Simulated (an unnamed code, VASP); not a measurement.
**One calculation of HfH3, two programs**

```
Hf H
1.0
     3.08455    0.00000    0.00000
     0.00000    3.08455    0.00000
     0.00000    0.00000    3.08455
Hf H
1 3
Direct
  0.00000 0.00000 0.00000
  0.00000 0.50000 0.50000
  0.50000 0.00000 0.50000
  0.48379 0.50000 0.00000
```

Alike in both runs: task single point; functional PBEsol; k mesh 8 × 8 × 8; occupations fermi-dirac, width 0.1 eV; no spin polarisation.

|  | VASP | unnamed code |
| --- | --- | --- |
| version | VASP 6.6.1 | unnamed code |
| potentials or method | VASP PAW PBE potentials, release 64 (Hf_pv, H), cutoff 520 eV | plane waves, PAW |
| valence electrons in the cell | 13 | 29 |

|  | VASP | unnamed code | unnamed code less VASP |
| --- | --- | --- | --- |
| rms of the force components (eV/Å) | 0.051 | 0.051 | -0.0003 |

VASP's potentials were made for PBE, not for PBEsol. Atom by atom the forces differ by 0.000 eV/Å (rms over components). VASP's potentials hold 13 valence electrons a cell and the unnamed code's 29, so a difference there can come from the potentials and not from the codes.

Spin-orbit coupling is off throughout.
